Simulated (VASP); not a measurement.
# Ti (P6_3/mmc) in VASP: a series of runs

The runs below take Ti through relaxation of cell and atoms, single point, with PBEsol.

All numbers are computed with VASP 6.6.1; they aren't measurements. Logs are shortened: lines on timing, memory, paths and dates and some standing lists are left out, and cuts for length are marked.

### 1 The cell of the first run

Symmetry: P6_3/mmc, No. 194, hexagonal system. The conventional cell has a = 2.920 Å, b = 2.920 Å, c = 4.768 Å, α = 90.00°, β = 90.00°, γ = 120.00°. Within 3.8 Å of Ti (site symmetry -6m2) lie 12 Ti at 2.92 Å.

### 2 Relaxation of cell and atoms, PBEsol, target pressure 5 GPa, at which the enthalpy is minimised

INCAR

```
ALGO = Normal
EDIFF = 1E-7
EDIFFG = -0.01
ENCUT = 500
GGA = PS
GGA_COMPAT = False
IBRION = 2
ISIF = 3
ISMEAR = 1
LASPH = True
LCHARG = False
LREAL = False
LWAVE = False
NELM = 120
NELMIN = 4
NSW = 80
PREC = Accurate
PSTRESS = 50.0
SIGMA = 0.1
```

KPOINTS

```
k-points
0
Gamma
  7 7 4
```

POSCAR

```
Ti
1.0
    2.9200000000      0.0000000000      0.0000000000
   -1.4600000000      2.5287941791      0.0000000000
    0.0000000000      0.0000000000      4.7683600000
Ti
2
Direct
    0.3333333333      0.6666666667      0.2500000000
    0.6666666667      0.3333333333      0.7500000000
```

Potentials or basis: VASP PAW PBE potentials, release 64 (Ti_sv).

Started as:

```sh
> cat potpaw_PBE.64/Ti_sv/POTCAR > POTCAR
> mpirun -np 1 vasp_std > vasp.out
```

OUTCAR:

```text
EDIFF = 1E-7
   EDIFFG = -0.01
   ENCUT = 500
   GGA = PS
   IBRION = 2
   ISIF = 3
   ISMEAR = 1
   LASPH = True
   LREAL = False
   NELM = 120
   NELMIN = 4
   NSW = 80
   PREC = Accurate
   PSTRESS = 50.0

 ion  position               nearest neighbor table
   1  0.333  0.667  0.250-   2 2.92   2 2.92   2 2.92   2 2.92   2 2.92   2 2.92
   2  0.667  0.333  0.750-   1 2.92   1 2.92   1 2.92   1 2.92   1 2.92   1 2.92

  LATTYP: Found a hexagonal cell.
 ALAT       =     2.9200000000
 C/A-ratio  =     1.6330000000

  Lattice vectors:

 A1 = (   2.9200000000,   0.0000000000,   0.0000000000)
 A2 = (  -1.4600000000,   2.5287941791,   0.0000000000)
 A3 = (   0.0000000000,   0.0000000000,   4.7683600000)

Analysis of symmetry for initial positions (statically):
=====================================================================
 Subroutine PRICEL returns:
 Original cell was already a primitive cell.

 Routine SETGRP: Setting up the symmetry group for a
 hexagonal supercell.

 Subroutine GETGRP returns: Found 24 space group operations
 (whereof 12 operations were pure point group operations)
 out of a pool of 24 trial point group operations.

The static configuration has the point symmetry D_3d.
 The point group associated with its full space group is D_6h.

Analysis of symmetry for dynamics (positions and initial velocities):
=====================================================================
 Subroutine PRICEL returns:
 Original cell was already a primitive cell.

 Routine SETGRP: Setting up the symmetry group for a
 hexagonal supercell.

 Subroutine GETGRP returns: Found 24 space group operations
 (whereof 12 operations were pure point group operations)
 out of a pool of 24 trial point group operations.

The dynamic configuration has the point symmetry D_3d.
 The point group associated with its full space group is D_6h.

 Subroutine INISYM returns: Found 24 space group operations
 (whereof 12 operations are pure point group operations),
 and found     1 'primitive' translations

----------------------------------------------------------------------------------------

                                     Primitive cell

  volume of cell :      35.2099

  direct lattice vectors                    reciprocal lattice vectors
     2.920000000  0.000000000  0.000000000     0.342465753  0.197722695  0.000000000
    -1.460000000  2.528794179  0.000000000     0.000000000  0.395445390  0.000000000
     0.000000000  0.000000000  4.768360000     0.000000000  0.000000000  0.209715709

  length of vectors
     2.920000000  2.920000000  4.768360000     0.395445390  0.395445390  0.209715709

  position of ions in fractional coordinates (direct lattice)
     0.333333333  0.666666667  0.250000000
     0.666666667  0.333333333  0.750000000

  ion indices of the primitive-cell ions
   primitive index   ion index
                 1           1
                 2           2

----------------------------------------------------------------------------------------

 KPOINTS: k-points

Automatic generation of k-mesh.
 Grid dimensions read from file:
 generate k-points for:    7    7    4

 Generating k-lattice:

  Cartesian coordinates                     Fractional coordinates (reciprocal lattice)
     0.048923679  0.028246099  0.000000000     0.142857143  0.000000000  0.000000000
     0.000000000  0.056492199  0.000000000     0.000000000  0.142857143  0.000000000
     0.000000000  0.000000000  0.052428927     0.000000000  0.000000000  0.250000000

  Length of vectors
     0.056492199  0.056492199  0.052428927

  Shift w.r.t. Gamma in fractional coordinates (k-lattice)
     0.000000000  0.000000000  0.000000000

 Subroutine IBZKPT returns following result:
 ===========================================

 Found     24 irreducible k-points:

 Following reciprocal coordinates:
            Coordinates               Weight
  0.000000  0.000000  0.000000      1.000000
  0.142857  0.000000  0.000000      6.000000
  0.285714  0.000000  0.000000      6.000000
  0.428571  0.000000  0.000000      6.000000
  0.142857  0.142857  0.000000      6.000000
  0.285714  0.142857  0.000000     12.000000
[... 16 lines left out ...]
  0.428571  0.142857  0.500000      6.000000
  0.285714  0.285714  0.500000      6.000000
   k-points           NKPTS =     24   k-points in BZ     NKDIM =     24   number of bands    NBANDS=     16
   number of dos      NEDOS =    301   number of ions     NIONS =      2
   total plane-waves  NPLWV =  20736
   dimension x,y,z NGX =    24 NGY =   24 NGZ =   36
   dimension x,y,z NGXF=    48 NGYF=   48 NGZF=   72
   ions per type =               2
   NGX,Y,Z   is equivalent  to a cutoff of  13.66, 13.66, 12.55 a.u.
   NGXF,Y,Z  is equivalent  to a cutoff of  27.33, 27.33, 25.10 a.u.
 SYSTEM =  unknown system
   PREC   = accura    normal or accurate (medium, high low for compatibility)
   ISTART =      0    job   : 0-new  1-cont  2-samecut
   ICHARG =      2    charge: 1-file 2-atom 10-const
   ISPIN  =      1    spin polarized calculation?
   LNONCOLLINEAR =      F non collinear calculations
   LSORBIT =      F    spin-orbit coupling
   LASPH  =      T    aspherical Exc in radial PAW
   ENCUT  =  500.0 eV  36.75 Ry    6.06 a.u.   5.32  5.32  8.69*2*pi/ulx,y,z
   NELM   =    120;   NELMIN=  4; NELMDL= -5     # of ELM steps
   EDIFF  = 0.1E-06   stopping-criterion for ELM
   LREAL  =      F    real-space projection
   EDIFFG = -.1E-01   stopping-criterion for IOM
   NSW    =     80    number of steps for IOM
   IBRION =      2    ionic relax: 0-MD 1-quasi-New 2-CG
   NFREE  =      1    steps in history (QN), initial steepest desc. (CG)
   ISIF   =      3    stress and relaxation
   ISYM   =      2    0-nonsym 1-usesym 2-fastsym
   POTIM  = 0.5000    time-step for ionic-motion
   TEBEG  =    0.0;   TEEND  =   0.0 temperature during run
   PSTRESS=   50.0 pullay stress
   NELECT =      24.0000    total number of electrons
   NUPDOWN=      -1.0000    fix difference up-down
   EMIN   =  10.00;   EMAX   =-10.00  energy-range for DOS
   EFERMI =   0.00;   METHOD = LEGACY
   ISMEAR =     1;   SIGMA  =   0.10  broadening in eV -4-tet -1-fermi 0-gaus
   EFERMI_NEDOS =   21; number of points for ismear=-14 and -15
   IALGO  =     38    algorithm
   IMIX   =      4    mixing-type and parameters
     AMIX     =   0.40;   BMIX     =  1.00
     AMIX_MAG =   1.60;   BMIX_MAG =  1.00
  volume/ion in A,a.u.               =      17.60       118.80
  Fermi-wavevector in a.u.,A,eV,Ry     =   1.440755  2.722632 28.242631  2.075775
  Thomas-Fermi vector in A             =   2.559464
   LORBIT       =      0    0 simple, 1 ext, 2 COOP (PROOUT), +10 PAW based schemes
   GGA     = PS    functional components
   LHFCALC =     F    Hartree Fock is set to
   AEXX    =    0.0000 exact exchange contribution
   IVDW    =     0    specifies the selected vdW correction
   LEPSILON=     F    determine dielectric tensor
   LRPA    =     F    only Hartree local field effects (RPA)
 conjugate gradient relaxation of ions
 non-spin polarized calculation
 Methfessel and Paxton  Order N= 1 SIGMA  =   0.10
  energy-cutoff  :      500.00
  volume of cell :       35.21
 maximum number of plane-waves:       905
 NGX is ok and might be reduce to    24

--------------------------------------- Ionic step        1  -------------------------------------------

 number of electron      23.9999992 magnetization

 Free energy of the ion-electron system (eV)
  ---------------------------------------------------
  ext. energy  EPLUGINS =         0.00000000
  ---------------------------------------------------
  free energy    TOTEN  =       -16.64429037 eV

  energy without entropy =      -16.64659040  energy(sigma->0) =      -16.64505705

------------------------ aborting loop because EDIFF is reached ----------------------------------------

  FORCE on cell =-STRESS in cart. coord.  units (eV):
  Direction    XX          YY          ZZ          XY          YZ          ZX
  --------------------------------------------------------------------------------------
  -------------------------------------------------------------------------------------
  Total       -1.1271229     -1.1271229     -1.5629702     -0.0000000      0.0000000     -0.0000000
  in kB      -51.2880858    -51.2880858    -71.1206816     -0.0000000      0.0000000     -0.0000000
  external PRESSURE =    -107.8989511 kB  Pullay stress =      50.0000000 kB

 VOLUME and BASIS-vectors are now :
 -----------------------------------------------------------------------------
  energy-cutoff  :      500.00
  volume of cell :       35.21
      direct lattice vectors                 reciprocal lattice vectors
     2.920000000  0.000000000  0.000000000     0.342465753  0.197722695  0.000000000
    -1.460000000  2.528794179  0.000000000     0.000000000  0.395445390  0.000000000
     0.000000000  0.000000000  4.768360000     0.000000000  0.000000000  0.209715709
[... 8 lines left out ...]
  FREE ENERGIE OF THE ION-ELECTRON SYSTEM (eV)
  ---------------------------------------------------
  free  energy   TOTEN  =       -16.6442903719 eV

  energy  without entropy=      -16.6465903962  energy(sigma->0) =      -16.64505705

  enthalpy is  TOTEN    =       -15.5454748321 eV   P V=        1.0988155398

--------------------------------------- Ionic step        2  -------------------------------------------

 number of electron      23.9999990 magnetization

 E-fermi :  10.1205     XC(G=0): -12.4406

 val. band max:       10.1092991455   @ k =   0.2857   0.2857   0.2500
 cond. band min:      10.1507385598   @ k =   0.2857   0.2857   0.0000
 fundamental gap:      0.0414394143
 Fermi energy:        10.1205414294

 k-point     1 :       0.0000    0.0000    0.0000
  band No.  band energies     occupation
      1     -46.3498      2.00000
      2     -46.1016      2.00000
      3     -23.2324      2.00000
      4     -22.1848      2.00000
      5     -22.1848      2.00000
      6     -22.0750      2.00000
[... 8 lines left out ...]
     15      11.4948     -0.00000
     16      11.4948     -0.00000
[... 578 lines left out ...]
  FREE ENERGIE OF THE ION-ELECTRON SYSTEM (eV)
  ---------------------------------------------------
  free  energy   TOTEN  =       -16.6603371755 eV

  energy  without entropy=      -16.6616819383  energy(sigma->0) =      -16.66078543

  enthalpy is  TOTEN    =       -15.6585259245 eV   P V=        1.0018112510

--------------------------------------- Ionic step        6  -------------------------------------------

 number of electron      24.0000010 magnetization

 Free energy of the ion-electron system (eV)
  ---------------------------------------------------
  ext. energy  EPLUGINS =         0.00000000
  ---------------------------------------------------
  free energy    TOTEN  =       -16.66057179 eV

  energy without entropy =      -16.66185822  energy(sigma->0) =      -16.66100060

 E-fermi :   9.1501     XC(G=0): -12.0186

 val. band max:        9.1181197365   @ k =   0.2857   0.2857   0.2500
 cond. band min:       9.1540992362   @ k =   0.1429   0.0000   0.0000
 fundamental gap:      0.0359794997
 Fermi energy:         9.1500554328

 k-point     1 :       0.0000    0.0000    0.0000
  band No.  band energies     occupation
      1     -47.4426      2.00000
      2     -47.2620      2.00000
      3     -24.2068      2.00000
      4     -23.3962      2.00000
      5     -23.3962      2.00000
      6     -23.3111      2.00000
[... 8 lines left out ...]
     15      10.4160     -0.00000
     16      10.4160     -0.00000
[... 457 lines left out ...]
 POSITION                                       TOTAL-FORCE (eV/Angst)
 -----------------------------------------------------------------------------------
     -0.00000      1.64279      1.14473        -0.000000      0.000000     -0.000000
      1.42270      0.82140      3.43419         0.000000     -0.000000      0.000000
 -----------------------------------------------------------------------------------
    total drift:                               -0.000000      0.000000     -0.000000

  FREE ENERGIE OF THE ION-ELECTRON SYSTEM (eV)
  ---------------------------------------------------
  free  energy   TOTEN  =       -16.6605717894 eV

  energy  without entropy=      -16.6618582188  energy(sigma->0) =      -16.66100060

  enthalpy is  TOTEN    =       -15.6586362018 eV   P V=        1.0019355876

 reached required accuracy - stopping structural energy minimisation
```

Run time: 76 s. Hardware: 1 thread of Intel Xeon 8481C, shared host; peak memory 0.16 GiB.

Results:

| Quantity | Value |
| --- | --- |
| Free energy | -16.6606 eV |
| Relaxed volume | 16.05 Å³/atom |
| Relaxed cell | a = 2.845 Å, b = 2.845 Å, c = 4.579 Å, α = 90.00°, β = 90.00°, γ = 120.00° |
| Space group after relaxing (to 0.1 Å) | P6_3/mmc (No. 194) |
| Energy change on relaxing (the run minimises the enthalpy) | -8.1 meV/atom |
| Ionic steps | 6 |
| Pressure after relaxing | 5.1 GPa |
| Band gap on the k mesh | zero (bands 12 and 13 overlap by 1.01 eV) |

Step by step:
```
step  energy change (eV)  largest force (eV/Å)  pressure (GPa)  volume (Å³)
   1              0.0000                0.0000           -5.79        35.21
   2              0.1678                0.0000           18.31        29.51
   3             -0.0169                0.0000            4.85        32.15
   4             -0.0151                0.0000            5.10        32.09
   5             -0.0160                0.0000            5.07        32.10
   6             -0.0163                0.0000            5.07        32.11
```

Final structure:
```xyz
2
Lattice="2.8454 0.0000 0.0000 -1.4227 2.4642 0.0000 0.0000 0.0000 4.5789" Properties=species:S:1:pos:R:3 pbc="T T T"
Ti    0.0000    1.6428    1.1447
Ti    1.4227    0.8214    3.4342
```

Caveat: the cell is relaxed towards a set pressure, so the run minimises the enthalpy, not the energy; the PAW data sets were made with another functional, which shifts forces and pressure a little.

### 3 Single point, PBEsol

This run uses another cell than the first one, of 15.58 Å³/atom.

INCAR

```
PREC = Accurate
ENCUT = 500
EDIFF = 1E-6
ISMEAR = 1
SIGMA = 0.1
LREAL = False
LASPH = True
NELM = 120
ALGO = Normal
ISIF = 2
LWAVE = False
LCHARG = False
GGA = PS
NBANDS = 19
GGA_COMPAT = False
```

KPOINTS

```
Automatic mesh
0
Gamma
  7 7 4
```

POSCAR

```
Ti
1.0
    2.8164977265      0.0000000000      0.0000000000
   -1.4082488632      2.4391585808      0.0000000000
    0.0000000000      0.0000000000      4.5343721905
Ti
2
Direct
    0.3333333333      0.6666666667      0.2500000000
    0.6666666667      0.3333333333      0.7500000000
```

Potentials or basis: VASP PAW PBE potentials, release 64 (Ti_sv).

Started as:

```sh
> cat potpaw_PBE.64/Ti_sv/POTCAR > POTCAR
> mpirun -np 1 vasp_std > vasp.out
```

Run time: 15 s. Hardware: 1 thread of Intel Xeon 8481C, shared host; peak memory 0.15 GiB.

It converged, with:

| Item | Value |
| --- | --- |
| Free energy | -16.6158 eV |
| Pressure | 9.4 GPa |
| Band gap on the k mesh | zero (bands 12 and 13 overlap by 1.00 eV) |

Stress tensor (GPa, compression positive):
```
9.41 0.00 0.00
0.00 9.41 0.00
0.00 0.00 9.50
```

Levels at points of the mesh, in eV from the Fermi level:
```
           k point  band 10  band 11  band 12  band 13  band 14  band 15
(0.00, 0.00, 0.00)    -3.07     0.75     0.75     0.77     0.88     1.30
(0.00, 0.00, 0.50)    -4.56    -0.07    -0.07     0.67     0.67     0.67
```

Caveat: the k points lie up to 0.37 Å⁻¹ apart, too coarse for converged energies and pressures of a metal; the PAW data sets were made with another functional, which shifts forces and pressure a little.

### 4 Single point, PBEsol

This run uses another cell than the first one, of 16.12 Å³/atom.

INCAR

```
PREC = Accurate ; ENCUT = 500
EDIFF = 1E-6 ; ISMEAR = 1
SIGMA = 0.1 ; LREAL = F
LASPH = T ; NELM = 120
ALGO = Normal ; ISIF = 2
LWAVE = F ; LCHARG = F
GGA = PS ; NBANDS = 19
GGA_COMPAT = F
```

KPOINTS is that of step 3.

POSCAR

```
Ti
1.0
    2.8500635234      0.0000000000      0.0000000000
   -1.4250317617      2.4682274137      0.0000000000
    0.0000000000      0.0000000000      4.5819744937
Ti
2
Direct
    0.3333333333      0.6666666667      0.2500000000
    0.6666666667      0.3333333333      0.7500000000
```

Started as:

```sh
> cat potpaw_PBE.64/Ti_sv/POTCAR > POTCAR
> mpirun -np 1 vasp_std > vasp.out
```

Run time: 11 s. Hardware: 1 thread of Intel Xeon 8481C, shared host; peak memory 0.15 GiB.

The run converged. Its results:

| Quantity | Value |
| --- | --- |
| Free energy | -16.6629 eV |
| Pressure | 4.5 GPa |
| Band gap on the k mesh | zero (bands 12 and 13 overlap by 1.01 eV) |

Levels at points of the mesh, in eV from the Fermi level:
```tsv
k point	band 8	band 9	band 10	band 11	band 12	band 13	band 14	band 15	band 16	band 17
(0.00, 0.00, 0.00)	-32.44	-6.47	-2.98	0.73	0.73	0.76	0.78	1.26	1.26	1.74
(0.00, 0.00, 0.50)	-32.50	-4.54	-4.54	-0.06	-0.06	0.65	0.65	0.65	0.65	2.98
```

Caveat: the k points lie up to 0.36 Å⁻¹ apart, too coarse for converged energies and pressures of a metal; the PAW data sets were made with another functional, which shifts forces and pressure a little.

[end of part 1 of 2]

The gap in the log of VASP goes by the Fermi energy; the results here count the filled bands.